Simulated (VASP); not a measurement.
The system is HF.

```
H F
1.0
     7.86510    0.00000    0.00000
     0.00000    2.62867    0.00000
     0.00000    0.00000    3.29985
H F
4 4
Direct
  0.87225 0.25000 0.36689
  0.12775 0.75000 0.63311
  0.62775 0.75000 0.86689
  0.37225 0.25000 0.13311
  0.65483 0.25000 0.51479
  0.34517 0.75000 0.48521
  0.84517 0.75000 0.01479
  0.15483 0.25000 0.98521
```

| Quantity | Value |
| --- | --- |
| Program | VASP 6.6.1 |
| Task | relaxation of cell and atoms |
| Functional | PBEsol |
| Potentials or basis | VASP PAW PBE potentials, release 64 (H, F) |
| Cutoff | 600 eV |
| k mesh | 4 × 8 × 6 |
| Occupations | fermi-dirac, width 0.03 eV |
| Spin | no spin polarisation |

At the start: pressure -22.5 GPa; volume 8.53 Å³/atom.

**Question.** How do energy, volume and symmetry change on relaxing?

**Answer.** Over 52 steps the energy falls by 1352.0 meV/atom and the volume is 9.09 Å³/atom (+6.5 %); space group Pnma (No. 62, to 0.1 Å) before and after.

Step by step:
| step | energy change (eV) | largest force (eV/Å) | pressure (GPa) | volume (Å³) |
| --- | --- | --- | --- | --- |
| 1 | 0.0000 | 3.1090 | -22.52 | 68.22 |
| 3 | -1.2106 | 7.5726 | 158.61 | 30.78 |
| 5 | -6.0508 | 3.2825 | 44.91 | 38.97 |
| 7 | -8.2775 | 0.9358 | 22.35 | 41.93 |
| 9 | -9.4356 | 0.8903 | 9.92 | 47.18 |
| 11 | -10.2952 | 0.8783 | -8.48 | 81.14 |
| 13 | -10.6942 | 0.2278 | -2.36 | 68.54 |
| 15 | -10.7292 | 0.1398 | 0.86 | 67.98 |
| 17 | -10.7430 | 0.1145 | 0.74 | 68.70 |
| 19 | -10.7749 | 0.0396 | -1.65 | 75.47 |
| 21 | -10.7799 | 0.0609 | 1.37 | 73.19 |
| 23 | -10.7925 | 0.0472 | 0.13 | 73.34 |
| 25 | -10.8061 | 0.0306 | -0.25 | 72.98 |
| 27 | -10.8069 | 0.0336 | 0.21 | 72.81 |
| 29 | -10.8095 | 0.0336 | 0.07 | 73.32 |
| 31 | -10.8104 | 0.0340 | -0.07 | 73.75 |
| 33 | -10.8109 | 0.0334 | 0.27 | 73.72 |
| 35 | -10.8122 | 0.0250 | 0.14 | 73.88 |
| 37 | -10.8130 | 0.0165 | -0.10 | 74.08 |
| 39 | -10.8140 | 0.0158 | -0.25 | 73.66 |
| 41 | -10.8143 | 0.0159 | -0.37 | 73.30 |
| 43 | -10.8145 | 0.0148 | -0.30 | 73.20 |
| 45 | -10.8151 | 0.0104 | 0.00 | 72.73 |
| 47 | -10.8151 | 0.0117 | 0.13 | 72.54 |
| 49 | -10.8152 | 0.0114 | 0.12 | 72.56 |
| 51 | -10.8154 | 0.0101 | 0.11 | 72.61 |
| 52 | -10.8157 | 0.0086 | 0.09 | 72.68 |

Final structure:
```
CELL_PARAMETERS angstrom
8.89461 0.00000 0.00000
0.00000 2.25624 0.00000
0.00000 0.00000 3.62179
ATOMIC_POSITIONS crystal
H 0.87438 0.25000 0.21207
H 0.12562 0.75000 0.78793
H 0.62562 0.75000 0.71207
H 0.37438 0.25000 0.28793
F 0.62484 0.25000 0.73759
F 0.37516 0.75000 0.26241
F 0.87516 0.75000 0.23759
F 0.12484 0.25000 0.76241
```

Caveat: the PAW data sets were made with another functional, which shifts forces and pressure a little.

Timing: the PBEsol cell relaxation behind this (8 atoms in its input) took 66 min of wall time on one MPI rank of virtual AMD Turin. The command was `mpirun -np 1 vasp_std > vasp.out`. The host was shared, so the time is rough.
